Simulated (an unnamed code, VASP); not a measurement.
P: VASP beside the unnamed code

```xyz
8
Lattice="3.3060 0.0000 0.0000 0.0000 4.5958 0.0000 0.0000 0.0000 40.5322" Properties=species:S:1:pos:R:3 pbc="T T T"
P     0.0000    2.7018   16.3914
P     1.6530    4.1919   16.3914
P     1.6530    0.4026   18.5062
P     0.0000    1.8953   18.5062
P     1.6530    2.7005   22.0260
P     0.0000    4.1932   22.0260
P     0.0000    0.4039   24.1409
P     1.6530    1.8940   24.1409
```

Alike in both runs: functional PBE; k mesh 10 × 8 × 1; occupations gaussian, width 0.01 eV; no spin polarisation.

The unnamed code relaxed the structure, and its values are those at the end. VASP's run is a single point on that final structure, the one shown.

|  | VASP | unnamed code |
| --- | --- | --- |
| version | VASP 6.6.1 | unnamed code |
| potentials or method | VASP PAW PBE potentials, release 64 (P), cutoff 520 eV | scalar-relativistic, plane waves, PAW |
| valence electrons in the cell | 40 | 40 |

The unnamed code gave:

* gap on the k mesh at the Fermi level (eV): 0.58
* least direct gap on the mesh (eV): 0.58
* rms of the force components (eV/Å): 0.000

**Question.** What did VASP give for the same quantities?

**Answer.** gap on the k mesh at the Fermi level (eV): 0.59; least direct gap on the mesh (eV): 0.59; rms of the force components (eV/Å): 0.029.

Time and hardware:

|  | VASP | unnamed code |
| --- | --- | --- |
| wall time | not given | 5.1 min |
| run on | 1 core | 2 threads |
| processor | AMD EPYC 7R13 | Arm Neoverse V1 |
| launch command | `mpirun -np 1 vasp_std > vasp.out` | `dft run input.yaml --threads 2 --pin off --max-ram 5120MiB --backend cpu --events-out ev --progress --plain --runs-dir out` |

Each time is that of a single run on a host shared with other jobs, which can slow it. The unnamed code's time covers its whole relaxation, of 12 steps. The unnamed code was a development build.
